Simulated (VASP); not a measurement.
A run of VASP 6.6.1 is set up as follows.

The input POSCAR:

```
BiTe
1.0
    0.0000000000      3.2835250000      3.2350000000
    3.2835250000      0.0000000000      3.2350000000
    3.2835250000      3.2835250000      0.0000000000
Bi Te
1 1
Direct
    0.0000000000      0.0000000000      0.0000000000
    0.5000000000      0.5000000000      0.5000000000
```

The input INCAR.step1:

```
ALGO = Normal
EDIFF = 1E-4
ENCUT = 520
GGA = PE
ISMEAR = 0
LASPH = T
LCHARG = F
LREAL = F
LWAVE = T
NBANDS = 18
NELM = 60
PREC = Accurate
SIGMA = 0.15
```

INCAR.step2

```
ALGO = Normal
EDIFF = 1E-6
ENCUT = 520
ISIF = 2
ISMEAR = 0
ISTART = 1
LASPH = T
LCHARG = F
LMIXTAU = T
LREAL = F
LWAVE = F
METAGGA = R2SCAN
NBANDS = 18
NELM = 60
PREC = Accurate
SIGMA = 0.15
```

The input KPOINTS:

```
k-points
0
Gamma
  14 14 14
```

Potentials or basis: VASP PAW PBE potentials, release 64 (Bi_d, Te).

Run with:

```bash
$ cat potpaw_PBE.64/Bi_d/POTCAR potpaw_PBE.64/Te/POTCAR > POTCAR
$ cp INCAR.step1 INCAR
$ mpirun -np 1 vasp_std > vasp.out
$ cp INCAR.step2 INCAR
$ mpirun -np 1 vasp_std > vasp.out
```

Problem. Predict the pressure.

Solution. -1.4 GPa.

Problem. Predict the band gap on the k mesh.

Solution. Zero (an odd number of electrons rules out a gap without spin polarisation).

Stress tensor (GPa, compression positive):
```
-1.82  0.00  0.00
 0.00 -1.82  0.00
 0.00  0.00 -0.67
```

Caveat: the cell differs from its parent crystal (strain +0.015 along x and y, +0.000 along z); the PAW data sets were made with another functional, which shifts forces and pressure a little; spin-orbit coupling is left out, which moves the levels of the heavy elements; an odd number of electrons without spin polarisation forces a metal; a magnetic or distorted state may lie lower.

The r2SCAN single point behind this (2 atoms in its input) took 6.7 min of wall time on one MPI rank of Intel Xeon 6975P-C (Granite Rapids). The host was shared, so the time is rough.
